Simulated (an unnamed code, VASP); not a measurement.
# One calculation of Si2W, two programs

```
Si W
1.0
     4.61685    0.00000    0.00000
    -2.30843    3.99831    0.00000
     0.00000    0.00000    6.65322
Si W
6 3
Direct
  0.83637 0.67275 0.50000
  0.16363 0.83637 0.83333
  0.67275 0.83637 0.16667
  0.16363 0.32725 0.50000
  0.83637 0.16363 0.83333
  0.32725 0.16363 0.16667
  0.00000 0.50000 0.16667
  0.50000 0.50000 0.83333
  0.50000 0.00000 0.50000
```

Alike in both runs: task single point; functional PBE; k mesh 6 × 6 × 4; occupations gaussian, width 0.1 eV; no spin polarisation.

|  | VASP | unnamed code |
| --- | --- | --- |
| version | VASP 6.6.1 | unnamed code |
| potentials or method | VASP PAW PBE potentials, release 64 (Si, W_sv) | scalar-relativistic, plane waves, PAW |
| plane-wave cutoff (eV) | 520 | 420 |
| valence electrons in the cell | 66 | 66 |

VASP gave:

| Quantity | Value |
| --- | --- |
| gap on the k mesh at the Fermi level (eV) | 0.01 |
| least direct gap on the mesh (eV) | 0.64 |
| pressure (GPa) | -0.4 |
| traceless stress, the component that is largest in VASP (GPa) | -0.12 |

Task: Estimate the unnamed code's values.

Result: gap on the k mesh at the Fermi level (eV): 0.02; least direct gap on the mesh (eV): 0.64; pressure (GPa): -0.5; traceless stress, the component that is largest in VASP (GPa): -0.12.

Neither program's run includes spin-orbit coupling.

Time and hardware:

- unnamed code: 3.7 s of wall time on 1 thread of an AMD EPYC 9R45 (Zen 5), started by `dft run input.yaml --threads 1 --pin off --max-ram 2560MiB --backend cpu --events-out ev --progress --plain --runs-dir out`.

Each run was timed once on a host shared with other jobs, which can slow it. A time includes anything else that the run computed. The unnamed code was a development build. These times show the scale of the cost.
